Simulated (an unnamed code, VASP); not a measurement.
## Hg: VASP beside the unnamed code

INCAR

```
SYSTEM = Hg
  PREC = Accurate
  ENCUT = 400
  EDIFF = 1E-8
  ISMEAR = -1
  SIGMA = 0.03
  LREAL = .False.
  LASPH = .True.
  NELM = 120
  ALGO = Normal
  ISIF = 2
  LWAVE = .False.
  LCHARG = .False.
  GGA = CA
  LEFG = .True.
  NBANDS = 12
  GGA_COMPAT = .False.
```

File KPOINTS:

```
Automatic mesh
0
Gamma
  12 12 12
  0 0 0
```

Contents of POSCAR:

```
Hg
1.0
    1.7527662299      1.0119600547      2.2633981081
   -1.7527662299      1.0119600547      2.2633981081
    0.0000000000     -2.0239201093      2.2633981081
Hg
1
Direct
    0.0000000000      0.0000000000      0.0000000000
```

Input for the unnamed code:

```yaml
crystal:
  lattice:
    - [1.7527662299, 1.0119600547, 2.2633981081]
    - [-1.7527662299, 1.0119600547, 2.2633981081]
    - [0.0, -2.0239201093, 2.2633981081]
  atoms:
    - { symbol: Hg, position: [0.0, 0.0, 0.0] }
kpoints:
  mp_grid: { grid: [12, 12, 12] }
scf:
  occupations: { method: fermi_dirac, width: 0.03 }
hamiltonian:
  xc: lda
  pseudopotentials: { kind: all_electron, datasets: crystal }
output:
  forces: true
  stress: true
  eigenvalues: true
  efg: { contact_densities: true }
```

Change from the starting cell: volume scaled by 1.04, crystal datasets.

Alike in both runs: task electric field gradients; functional LDA; k mesh 12 × 12 × 12; occupations fermi-dirac, width 0.03 eV; no spin polarisation.

```csv
,VASP,unnamed code
version,VASP 6.6.1,unnamed code
potentials or method,"VASP PAW LDA potentials, release 64 (Hg), cutoff 400 eV","all-electron PAW with datasets made for the crystal, scalar-relativistic"
```

```csv
,VASP,unnamed code,unnamed code less VASP
pressure (GPa),-2.6,-3.1,-0.44
"traceless stress, the component that is largest in VASP (GPa)",-1.15,-1.40,-0.251
size of Vzz on the site where it differs most (V/Å²),135.6,106.8,-28.89
```

LDA's correlation is that of Perdew and Zunger in VASP and of Perdew and Wang (1992) in the unnamed code. The unnamed code ran all-electron here, and VASP with PAW potentials.

Spin-orbit coupling is off throughout.

Cost of the runs:

- unnamed code: 5.5 s of wall time on 1 thread of an Arm Neoverse V2, started by `dft run input.yaml --threads 1 --pin off --max-ram 3072MiB --backend cpu --events-out ev --progress --plain --runs-dir out`.

Each time is that of a single run on a shared host, so it is rough. A time includes anything else that the run computed. The unnamed code was a development build.
